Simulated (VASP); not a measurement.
Here is a VASP 6.6.1 calculation.

Contents of INCAR:

```
  ALGO = Normal
  EDIFF = 1E-8
  ENCUT = 520
  GGA = PE
  GGA_COMPAT = False
  ISIF = 2
  ISMEAR = -1
  ISPIN = 2
  LASPH = True
  LCHARG = False
  LEFG = True
  LMAXMIX = 6
  LORBIT = 11
  LREAL = False
  LWAVE = False
  MAGMOM = 7
  NBANDS = 19
  NELM = 200
  PREC = Accurate
  SIGMA = 0.05
```

File KPOINTS:

```
k-points
0
Gamma
  10 10 10
```

Contents of POSCAR:

```
Gd
1.0
    3.3241423010      0.0000000000      0.0000000000
    0.0000000000      3.3241423010      0.0000000000
    0.0000000000      0.0000000000      3.3241423010
Gd
1
Direct
    0.0000000000      0.0000000000      0.0000000000
```

Potentials or basis: VASP PAW PBE potentials, release 64 (Gd).

Command:

```sh
$ cat potpaw_PBE.64/Gd/POTCAR > POTCAR
$ mpirun -np 1 vasp_std > vasp.out
```

(1) What does it give for the site moments?

(2) Estimate the net moment.

(3) Predict the pressure.

Answers

(1) Gd +7.13 μB.

(2) 7.88 μB per cell.

(3) -1.3 GPa.

Timing: the VASP run behind this took 5.6 min of wall time on one MPI rank of Intel Xeon 8259CL. The host was shared, so the time is rough.
